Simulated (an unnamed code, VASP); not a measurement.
**Mg: VASP beside the unnamed code**

INCAR

```
SYSTEM = Mg
  ALGO = Fast
  EDIFF = 1E-6
  EDIFFG = -0.025
  ENCUT = 600
  GGA = PE
  IBRION = 2
  ISIF = 3
  ISMEAR = 0
  LASPH = .True.
  LCHARG = .False.
  LREAL = .False.
  LWAVE = .False.
  NELM = 60
  NSW = 90
  PREC = Accurate
  SIGMA = 0.1
```

Contents of KPOINTS:

```
k-points
0
Gamma
  14 14 8
  0 0 0
```

File POSCAR:

```
Mg
1.0
    2.7319526973     -1.6016013906     -0.0708275387
    2.7319526973      1.6016013906     -0.0708275387
   -1.9131838321      0.0000000000      5.2872908207
Mg
2
Direct
    0.7499905315      0.2500094685      0.7500000000
    0.2500094685      0.7499905315      0.2500000000
```

Input for the unnamed code:

```yaml
crystal:
  lattice:
    - [2.7319526973, -1.6016013906, -0.0708275387]
    - [2.7319526973, 1.6016013906, -0.0708275387]
    - [-1.9131838321, 0.0, 5.2872908207]
  atoms:
    - { symbol: Mg, position: [0.7499905315, 0.2500094685, 0.75] }
    - { symbol: Mg, position: [0.2500094685, 0.7499905315, 0.25] }
basis:
  ecutwfc: 420
kpoints:
  mp_grid: { grid: [14, 14, 8] }
hamiltonian:
  xc: pbe
scf:
  occupations: { method: gaussian, width: 0.1 }
output:
  forces: true
  stress: true
  eigenvalues: true
relax:
  adjacent_minimum: "off"
  f_tol: 0.025
  max_steps: 70
  cell: { stress_tol: 0.12 }
```

Alike in both runs: task relaxation of cell and atoms; functional PBE; k mesh 14 × 14 × 8; occupations gaussian, width 0.1 eV; no spin polarisation.

|  | VASP | unnamed code |
| --- | --- | --- |
| version | VASP 6.6.1 | unnamed code |
| potentials or method | VASP PAW PBE potentials, release 64 (Mg), cutoff 600 eV | scalar-relativistic, plane waves, PAW |
| valence electrons in the cell | 4 | 20 |

|  | VASP | unnamed code | unnamed code less VASP |
| --- | --- | --- | --- |
| gap on the k mesh at the Fermi level, each at its own relaxed structure (eV) | none | none | - |
| relaxed volume (Å³/atom) | 23.09 | 23.14 | +0.051 |
| relaxed length of the cell vector where the two differ most (Å) | 3.196 | 3.196 | +0.0007 |

A gap of «none» marks a metal or a gap that the smearing closes. VASP's potentials hold 4 valence electrons a cell and the unnamed code's 20, so a difference there can come from the potentials and not from the codes.

How long it took:

|  | VASP | unnamed code |
| --- | --- | --- |
| wall time | not given | 24 s |
| run on | 1 core | 2 threads |
| processor | Intel Xeon 6975P-C (Granite Rapids) | Arm Neoverse V1 |
| launch command | `mpirun -np 1 vasp_std > vasp.out` | `dft run input.yaml --threads 2 --pin off --max-ram 5120MiB --backend cpu --events-out ev --progress --plain --runs-dir out` |

Each run was timed once on a host shared with other jobs, which can slow it. The unnamed code's time covers its whole relaxation, of 4 steps. The unnamed code was a development build. These times show the scale of the cost.
